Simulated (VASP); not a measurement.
# Zn36CuO36 (a cell with a defect) in VASP: single point with PBE

Aim: the single point of Zn36CuO36 (a cell with a defect) with PBE.

All numbers are computed with VASP 6.6.1; they aren't measurements. Logs are shortened: lines on timing, memory, paths and dates and some standing lists are left out, and cuts for length are marked.

**1. The cell of the first run**

The cell holds a defect, 73 atoms: a = 9.840 Å, b = 9.840 Å, c = 10.588 Å, α = 90.00°, β = 90.00°, γ = 120.00°.

**2. Single point, PBE**

Input file INCAR:

```
PREC = Accurate
ENCUT = 520
EDIFF = 1E-6
ISMEAR = -1
SIGMA = 0.01
LREAL = Auto
LASPH = T
NELM = 120
ALGO = Normal
ISIF = 2
LWAVE = F
LCHARG = T
GGA = PE
LELF = T
LVHAR = T
NELECT = 658.0
NBANDS = 372
GGA_COMPAT = F
```

Input file KPOINTS:

```
regular mesh
0
Gamma
  1 1 1
```

Input file POSCAR:

```
Zn36CuO36
1.0
    9.8397449803      0.0000000000      0.0000000000
   -4.9198724902      8.5214691197      0.0000000000
    0.0000000000      0.0000000000     10.5880969600
Zn O Cu
36 36 1
Direct
    0.2122710162      0.1043300870      0.2476655058
    0.1109715000      0.2240290730     -0.0017441297
    0.2184075849      0.1112935464      0.7542547303
    0.1123632395      0.2241936277      0.4986510480
    0.2200272463      0.4447332559      0.2485362343
    0.1124138336      0.5578667815     -0.0019184976
    0.2200734311      0.4452445644      0.7452703583
    0.1123314900      0.5576916381      0.4959796274
    0.2218469670      0.7767487725      0.2477268724
    0.1130886367      0.8906403090     -0.0028639299
    0.2231849494      0.7793923072      0.7479434834
    0.1134345386      0.8905140728      0.4996411160
    0.5590149736      0.1043547475      0.2476855453
    0.4475922248      0.2282640847     -0.0055186711
    0.5598675949      0.1112973202      0.7542526946
    0.4348732323      0.2027690541      0.5205795719
    0.5150262019      0.3633685220      0.3039907209
    0.4392381143      0.5607968464     -0.0181168679
    0.5578487344      0.4486884809      0.7466004735
    0.4426725040      0.5618161161      0.5037583565
    0.5574447642      0.7903476099      0.2528632938
    0.4444989597      0.8906807014     -0.0028631575
    0.5589564252      0.7840893250      0.7459661119
    0.4440557426      0.8905181659      0.4996374746
    0.8913017756      0.1156692489      0.2482839803
    0.7800320031      0.2240286681     -0.0017319489
    0.8905297275      0.1140943687      0.7485615856
    0.7788195631      0.2241896138      0.4986459903
    0.8916363515      0.4447451705      0.2485482448
    0.7885683957      0.5607850698     -0.0180707904
    0.8921599746      0.4452361049      0.7452656881
    0.7861089893      0.5618002370      0.5037580754
    0.8998589573      0.7903409903      0.2529016738
    0.7793853751      0.8917780971     -0.0028226517
    0.8920863054      0.7840666151      0.7459559944
    0.7803924019      0.8938126675      0.4985505998
    0.2258034058      0.1144752271      0.4373054025
    0.1131882928      0.2246178267      0.1878225679
    0.2235170498      0.1141317920      0.9417384060
    0.1122068891      0.2233979360      0.6865994078
    0.2251664579      0.4466938882      0.4363847622
    0.1113530629      0.5557601839      0.1868376175
    0.2181461315      0.4436620776      0.9336715446
    0.1128586603      0.5587142516      0.6839652823
    0.2235131658      0.7800493844      0.4364220403
    0.1137502965      0.8892834058      0.1859917513
    0.2229815031      0.7789992390      0.9367001718
    0.1143465400      0.8927074119      0.6871681388
    0.5556420616      0.1144709176      0.4373093288
    0.4363279483      0.2057187333      0.1852858836
    0.5575733175      0.1141542949      0.9417359095
    0.4439715907      0.2209659817      0.7019250619
    0.5529668422      0.4389955907      0.4662679172
    0.4349580625      0.5722401166      0.1755442834
    0.5583741322      0.4497618264      0.9366449957
    0.4450955237      0.5595559577      0.6910481308
    0.5570634743      0.7808570941      0.4393185230
    0.4424899474      0.8893021385      0.1860005094
    0.5589110939      0.7848064221      0.9340431943
    0.4453368419      0.8927076254      0.6871632993
    0.8909799802      0.1149642445      0.4366244991
    0.7783670409      0.2246126600      0.1878316617
    0.8901917909      0.1134039979      0.9372793849
    0.7781613754      0.2233877010      0.6865967231
    0.8885044270      0.4466896204      0.4364020769
    0.8042246104      0.5722618125      0.1755621640
    0.8925042248      0.4436491442      0.9336680560
    0.7814443526      0.5595388382      0.6910440867
    0.8907545934      0.7808542505      0.4393486697
    0.7802086233      0.8934732572      0.1876055098
    0.8928346145      0.7847886915      0.9340302769
    0.7800417790      0.8931247909      0.6859514530
    0.6219668801      0.5770056332      0.1719517298
```

Potentials or basis: VASP PAW PBE potentials, release 64 (Zn, O, Cu).

On the command line:

```
$ cat potpaw_PBE.64/Zn/POTCAR potpaw_PBE.64/O/POTCAR potpaw_PBE.64/Cu/POTCAR > POTCAR
$ mpirun -np 1 vasp_gam > vasp.out
```

OUTCAR:

```text
PREC = Accurate
   ENCUT = 520
   EDIFF = 1E-6
   ISMEAR = -1
   LREAL = Auto
   LASPH = T
   NELM = 120
   ISIF = 2
   GGA = PE
   NELECT = 658.0

 ion  position               nearest neighbor table
   1  0.212  0.104  0.248-  46 1.95  38 1.98  37 2.01  50 2.02  17 2.85
   2  0.111  0.224  0.998-  39 1.99  63 1.99  43 1.99  38 2.01
   3  0.218  0.111  0.754-  39 1.99  40 1.99  48 1.99  52 2.00
   4  0.112  0.224  0.499-  40 1.99  61 2.00  41 2.01  37 2.01
   5  0.220  0.445  0.249-  42 1.98  38 1.98  41 1.99  54 2.00
   6  0.112  0.558  0.998-  47 1.99  67 1.99  43 1.99  42 2.00
   7  0.220  0.445  0.745-  44 1.99  40 1.99  43 1.99  56 2.00
   8  0.112  0.558  0.496-  44 1.99  45 2.00  65 2.01  41 2.01
   9  0.222  0.777  0.248-  42 1.99  46 1.99  58 1.99  45 2.00
  10  0.113  0.891  0.997-  71 1.99  39 1.99  47 1.99  46 2.00
  11  0.223  0.779  0.748-  47 2.00  44 2.00  48 2.00  60 2.00
  12  0.113  0.891  0.500-  48 1.99  45 2.00  69 2.00  37 2.02
  13  0.559  0.104  0.248-  58 1.95  62 1.98  49 2.01  50 2.02  17 2.85
  14  0.448  0.228  0.994-  55 1.98  39 1.99  51 1.99  50 2.03
  15  0.560  0.111  0.754-  51 1.99  64 1.99  60 1.99  52 2.00
  16  0.435  0.203  0.521-  52 1.93  49 1.99  37 1.99  53 2.09  17 2.67
  17  0.515  0.363  0.304-  53 1.84  50 1.84  73 2.30  16 2.67   1 2.85  13 2.85
  18  0.439  0.561  0.982-  43 1.95  59 1.98  55 2.02  54 2.06  73 2.65
  19  0.558  0.449  0.747-  68 1.99  56 1.99  52 2.00  55 2.01
  20  0.443  0.562  0.504-  56 1.98  41 1.99  57 1.99  53 2.03
  21  0.557  0.790  0.253-  58 1.96  57 1.98  70 2.02  54 2.04  73 2.62
  22  0.444  0.891  0.997-  51 1.99  59 1.99  47 1.99  58 2.00
  23  0.559  0.784  0.746-  72 1.99  59 1.99  60 1.99  56 2.00
  24  0.444  0.891  0.500-  60 1.99  45 1.99  57 2.00  49 2.02
  25  0.891  0.116  0.248-  61 1.99  62 2.00  38 2.00  70 2.00
  26  0.780  0.224  0.998-  51 1.99  63 1.99  67 1.99  62 2.01
  27  0.891  0.114  0.749-  72 2.00  63 2.00  64 2.00  40 2.00
  28  0.779  0.224  0.499-  64 1.99  61 2.00  65 2.01  49 2.01
  29  0.892  0.445  0.249-  42 1.98  62 1.98  65 1.99  66 2.00
  30  0.789  0.561  0.982-  67 1.95  71 1.98  55 2.02  66 2.05  73 2.65
  31  0.892  0.445  0.745-  44 1.99  64 1.99  67 1.99  68 2.00
  32  0.786  0.562  0.504-  68 1.98  65 1.99  69 1.99  53 2.03
  33  0.900  0.790  0.253-  46 1.96  69 1.98  70 2.02  66 2.04  73 2.62
  34  0.779  0.892  0.997-  63 1.99  71 1.99  59 1.99  70 2.02
[... 36 lines left out ...]
  71  0.893  0.785  0.934-  30 1.98  35 1.99  10 1.99  34 1.99
  72  0.780  0.893  0.686-  36 1.98  23 1.99  35 1.99  27 2.00
  73  0.622  0.577  0.172-  54 1.82  66 1.82  17 2.30  21 2.62  33 2.62  18 2.65  30 2.65

  LATTYP: Found a hexagonal cell.
 ALAT       =     9.8397449803
 C/A-ratio  =     1.0760540015

  Lattice vectors:

 A1 = (   9.8397449803,   0.0000000000,   0.0000000000)
 A2 = (  -4.9198724902,   8.5214691197,   0.0000000000)
 A3 = (   0.0000000000,   0.0000000000,  10.5880969600)

Analysis of symmetry for initial positions (statically):
=====================================================================
 Subroutine PRICEL returns:
 Original cell was already a primitive cell.

 Routine SETGRP: Setting up the symmetry group for a
 hexagonal supercell.

 Subroutine GETGRP returns: Found  1 space group operations
 (whereof  1 operations were pure point group operations)
 out of a pool of 24 trial point group operations.

The static configuration has the point symmetry C_1 .

Analysis of symmetry for dynamics (positions and initial velocities):
=====================================================================
 Subroutine PRICEL returns:
 Original cell was already a primitive cell.

 Routine SETGRP: Setting up the symmetry group for a
 hexagonal supercell.

 Subroutine GETGRP returns: Found  1 space group operations
 (whereof  1 operations were pure point group operations)
 out of a pool of 24 trial point group operations.

The dynamic configuration has the point symmetry C_1 .

 Subroutine INISYM returns: Found  1 space group operations
 (whereof  1 operations are pure point group operations),
 and found     1 'primitive' translations

[... 178 lines left out ...]
     0.000000000  0.000000000  0.094445678     0.000000000  0.000000000  1.000000000

  Length of vectors
     0.117350657  0.117350657  0.094445678

  Shift w.r.t. Gamma in fractional coordinates (k-lattice)
     0.000000000  0.000000000  0.000000000

 Subroutine IBZKPT returns following result:
 ===========================================

 Found      1 irreducible k-points:

 Following reciprocal coordinates:
            Coordinates               Weight
  0.000000  0.000000  0.000000      1.000000
   k-points           NKPTS =      1   k-points in BZ     NKDIM =      1   number of bands    NBANDS=    372
   number of dos      NEDOS =    301   number of ions     NIONS =     73
   total plane-waves  NPLWV = 512000
   dimension x,y,z NGX =    80 NGY =   80 NGZ =   80
   dimension x,y,z NGXF=   160 NGYF=  160 NGZF=  160
   ions per type =              36  36   1
   NGX,Y,Z   is equivalent  to a cutoff of  13.52, 13.52, 12.56 a.u.
   NGXF,Y,Z  is equivalent  to a cutoff of  27.03, 27.03, 25.12 a.u.
 SYSTEM =  unknown system
   PREC   = accura    normal or accurate (medium, high low for compatibility)
   ISTART =      0    job   : 0-new  1-cont  2-samecut
   ICHARG =      2    charge: 1-file 2-atom 10-const
   ISPIN  =      1    spin polarized calculation?
   LNONCOLLINEAR =      F non collinear calculations
   LSORBIT =      F    spin-orbit coupling
   LASPH  =      T    aspherical Exc in radial PAW
   ENCUT  =  520.0 eV  38.22 Ry    6.18 a.u.  18.30 18.30 19.69*2*pi/ulx,y,z
   NELM   =    120;   NELMIN=  2; NELMDL= -5     # of ELM steps
   EDIFF  = 0.1E-05   stopping-criterion for ELM
   LREAL  =      T    real-space projection
   EDIFFG = 0.1E-04   stopping-criterion for IOM
   NSW    =      0    number of steps for IOM
   IBRION =     -1    ionic relax: 0-MD 1-quasi-New 2-CG
   NFREE  =      0    steps in history (QN), initial steepest desc. (CG)
   ISIF   =      2    stress and relaxation
   ISYM   =      2    0-nonsym 1-usesym 2-fastsym
   POTIM  = 0.5000    time-step for ionic-motion
   TEBEG  =    0.0;   TEEND  =   0.0 temperature during run
   PSTRESS=    0.0 pullay stress
   NELECT =     658.0000    total number of electrons
   NUPDOWN=      -1.0000    fix difference up-down
   EMIN   =  10.00;   EMAX   =-10.00  energy-range for DOS
   EFERMI =   0.00;   METHOD = LEGACY
   ISMEAR =    -1;   SIGMA  =   0.01  broadening in eV -4-tet -1-fermi 0-gaus
   EFERMI_NEDOS =   21; number of points for ismear=-14 and -15
   IALGO  =     38    algorithm
   IMIX   =      4    mixing-type and parameters
     AMIX     =   0.40;   BMIX     =  1.00
     AMIX_MAG =   1.60;   BMIX_MAG =  1.00
  volume/ion in A,a.u.               =      12.16        82.07
  Fermi-wavevector in a.u.,A,eV,Ry     =   1.481533  2.799692 29.863980  2.194941
  Thomas-Fermi vector in A             =   2.595432
   LORBIT       =      0    0 simple, 1 ext, 2 COOP (PROOUT), +10 PAW based schemes
   GGA     = PE    functional components
   LHFCALC =     F    Hartree Fock is set to
   AEXX    =    0.0000 exact exchange contribution
   IVDW    =     0    specifies the selected vdW correction
   LEPSILON=     F    determine dielectric tensor
   LRPA    =     F    only Hartree local field effects (RPA)
 non-spin polarized calculation
  energy-cutoff  :      520.00
  volume of cell :      887.80
 maximum number of plane-waves:     11978
 NGX is ok and might be reduce to    80

 number of electron     657.9999938 magnetization

 Free energy of the ion-electron system (eV)
  ---------------------------------------------------
  ext. energy  EPLUGINS =         0.00000000
  ---------------------------------------------------
  free energy    TOTEN  =      -322.73930386 eV

  energy without entropy =     -322.73930386  energy(sigma->0) =     -322.73930386

 E-fermi :   1.4238     XC(G=0): -10.7895

 val. band max:        1.1079413239   @ k =   0.0000   0.0000   0.0000
 cond. band min:       1.8802047205   @ k =   0.0000   0.0000   0.0000
 fundamental gap:      0.7722633966
 Fermi energy:         1.4237745716

 k-point     1 :       0.0000    0.0000    0.0000
  band No.  band energies     occupation
      1     -16.9503      2.00000
      2     -16.7131      2.00000
      3     -16.6578      2.00000
      4     -16.5394      2.00000
      5     -16.4544      2.00000
      6     -16.4105      2.00000
[... 333 lines left out ...]
    340       5.8796      0.00000
    341       5.9068      0.00000
 [bands above 341 left out]

------------------------ aborting loop because EDIFF is reached ----------------------------------------

  FORCE on cell =-STRESS in cart. coord.  units (eV):
  Direction    XX          YY          ZZ          XY          YZ          ZX
  --------------------------------------------------------------------------------------
  -------------------------------------------------------------------------------------
  Total       11.0398250     13.7443062      9.5801727      0.0000891     -0.2210413     -0.0009538
  in kB       19.9230830     24.8037405     17.2889132      0.0001607     -0.3989034     -0.0017213
  external PRESSURE =      20.6719122 kB  Pullay stress =       0.0000000 kB

 VOLUME and BASIS-vectors are now :
 -----------------------------------------------------------------------------
  energy-cutoff  :      520.00
  volume of cell :      887.80
      direct lattice vectors                 reciprocal lattice vectors
     9.839744980  0.000000000  0.000000000     0.101628650  0.058675329  0.000000000
    -4.919872490  8.521469120  0.000000000     0.000000000  0.117350657  0.000000000
     0.000000000  0.000000000 10.588096960     0.000000000  0.000000000  0.094445678

 POSITION                                       TOTAL-FORCE (eV/Angst)
 -----------------------------------------------------------------------------------
      1.57540      0.88905      2.62231        -0.003947      0.005540      0.008719
     -0.01026      1.90906     10.56963        -0.000389      0.004282      0.000083
      1.60152      0.94838      7.98612        -0.002491     -0.001166     -0.001770
      0.00262      1.91046      5.27977        -0.000371      0.001110     -0.000980
     -0.02302      3.78978      2.63153         0.011422      0.008266     -0.000248
     -1.63851      4.75384     10.56778         0.001356      0.002339      0.003102
[... 65 lines left out ...]
      3.28135      7.61074      7.26292         0.001553     -0.000880      0.001322
      3.28120      4.91694      1.82064         0.002547      0.019344     -0.019337
 -----------------------------------------------------------------------------------
    total drift:                                0.010382     -0.007302     -0.007572

  FREE ENERGIE OF THE ION-ELECTRON SYSTEM (eV)
  ---------------------------------------------------
  free  energy   TOTEN  =      -322.7393038645 eV

  energy  without entropy=     -322.7393038645  energy(sigma->0) =     -322.73930386
```

Wall time 33 min (1 thread of Intel Xeon 8259CL, shared host); peak memory 1 GiB.

What came out:

| Property | Result |
| --- | --- |
| Free energy | -322.7393 eV |
| Largest force | 0.100 eV/Å |

Forces on the atoms (eV/Å):
```
Zn  -0.004  0.006  0.009
Zn   0.000  0.004  0.000
Zn  -0.002 -0.001 -0.002
Zn   0.000  0.001 -0.001
Zn   0.011  0.008  0.000
Zn   0.001  0.002  0.003
Zn   0.001  0.002 -0.004
Zn   0.000 -0.001 -0.004
Zn   0.001 -0.004  0.001
Zn   0.003 -0.001  0.001
Zn   0.000 -0.002 -0.001
Zn   0.001  0.001 -0.002
Zn   0.003  0.007  0.008
Zn   0.001  0.001  0.005
Zn   0.002 -0.001 -0.003
Zn   0.001 -0.004 -0.017
Zn   0.001  0.051 -0.037
Zn   0.009 -0.006  0.002
Zn  -0.001  0.001 -0.004
Zn   0.001  0.001 -0.003
Zn   0.007 -0.004  0.005
Zn  -0.001 -0.002  0.001
Zn   0.000 -0.001 -0.007
Zn  -0.001  0.001 -0.002
Zn   0.000  0.002  0.001
Zn  -0.002  0.002  0.000
Zn   0.000  0.000  0.000
Zn  -0.002  0.001 -0.001
Zn  -0.010  0.007  0.000
Zn  -0.011 -0.006  0.000
Zn   0.000  0.002 -0.005
Zn  -0.004  0.000 -0.006
Zn  -0.008 -0.004  0.003
Zn  -0.003 -0.003  0.002
Zn   0.001 -0.001 -0.008
Zn  -0.002 -0.001 -0.004
O    0.001  0.007 -0.010
O    0.003 -0.004 -0.002
O   -0.001  0.000  0.006
O    0.002 -0.005  0.000
O   -0.002 -0.004  0.002
O    0.002  0.005 -0.007
O   -0.012 -0.012  0.000
O   -0.003  0.004  0.000
O    0.003  0.004 -0.005
O    0.013 -0.009 -0.013
O    0.003  0.000 -0.001
O    0.002 -0.004  0.002
O   -0.006  0.003 -0.009
O    0.002 -0.058 -0.081
O    0.003  0.002  0.010
O    0.002  0.006  0.031
O    0.000  0.037  0.093
O   -0.063 -0.019  0.013
O    0.003  0.014  0.020
O    0.003  0.003  0.012
O    0.004  0.003  0.002
O   -0.017 -0.010 -0.013
O    0.007  0.011  0.007
O   -0.002  0.003  0.001
O   -0.002 -0.001 -0.003
O   -0.002  0.001 -0.002
O   -0.002 -0.001  0.002
O   -0.005 -0.001 -0.001
O   -0.002 -0.003  0.000
O    0.065 -0.021  0.015
O    0.009 -0.014  0.000
O    0.001  0.002  0.013
O   -0.006 -0.002  0.000
O    0.004 -0.017  0.001
O   -0.006  0.005  0.007
O    0.002 -0.001  0.001
Cu   0.003  0.019 -0.019
```

Caveat: the k points lie up to 0.74 Å⁻¹ apart; the cell carries a net charge on a neutralising background, which shifts energy and pressure; the cell is charged against a uniform background, so pressure and absolute levels hang on convention.
